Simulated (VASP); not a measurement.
Write the native input for VASP 6.6.1 that does the following.

```
Task                   : single point
Functional             : PBE
Potentials or basis    : VASP PAW PBE potentials, release 64 (Zr_sv, Al, Cl)
Cutoff                 : 520 eV
k mesh                 : 4 × 4 × 4
Occupations            : gaussian, width 0.1 eV
Spin                   : no spin polarisation
Dipole correction      : no
Further INCAR settings : ALGO = Normal; EDIFF = 1e-07; NBANDS = 38
```

The structure of Zr4AlCl lies in POSCAR:

```
Zr4AlCl
1.0
    0.0000000000      4.0847359517      4.0847359517
    4.0847359517      0.0000000000      4.0847359517
    4.0847359517      4.0847359517      0.0000000000
Zr Al Cl
4 1 1
Direct
    0.8652467710      0.3782510763      0.3782510763
    0.3782510763      0.3782510763      0.3782510763
    0.3782510763      0.8652467710      0.3782510763
    0.3782510763      0.3782510763      0.8652467710
    0.7500000000      0.7500000000      0.7500000000
    0.0000000000      0.0000000000      0.0000000000
```

The cell was generated, and may not be a known phase.

The input as run:

INCAR

```
SYSTEM = Zr4AlCl
ALGO     = Normal         ! electronic algorithm
EDIFF    = 1E-7           ! SCF threshold, eV
ENCUT    = 520            ! plane-wave cutoff, eV
GGA      = PE             ! functional
ISIF     = 2              ! what is computed and relaxed
ISMEAR   = 0              ! smearing method
LASPH    = .True.         ! aspherical terms in the spheres
LCHARG   = .False.        ! write CHGCAR
LREAL    = .False.        ! projectors in reciprocal space
LWAVE    = .False.        ! write WAVECAR
NBANDS   = 38             ! bands
NELM     = 80             ! most SCF steps
PREC     = Accurate       ! precision mode
SIGMA    = 0.1            ! smearing width, eV
```

KPOINTS

```
k-points
0
Gamma
  4 4 4
  0 0 0
```

Potentials or basis: VASP PAW PBE potentials, release 64 (Zr_sv, Al, Cl).

Run with:

```bash
$ cat potpaw_PBE.64/Zr_sv/POTCAR potpaw_PBE.64/Al/POTCAR potpaw_PBE.64/Cl/POTCAR > POTCAR
$ mpirun -np 1 vasp_std > vasp.out
```

It gave:

```
Pressure               : 0.0 GPa
Largest force          : 0.005 eV/Å
Band gap on the k mesh : zero (bands 29 and 30 overlap by 1.27 eV)
```

It took 55 s on 1 thread of Intel(R) Xeon(R) Platinum 8259CL CPU @ 2.50GHz (Skylake/Cascade Lake) (shared host), peak memory 0.32 GiB.
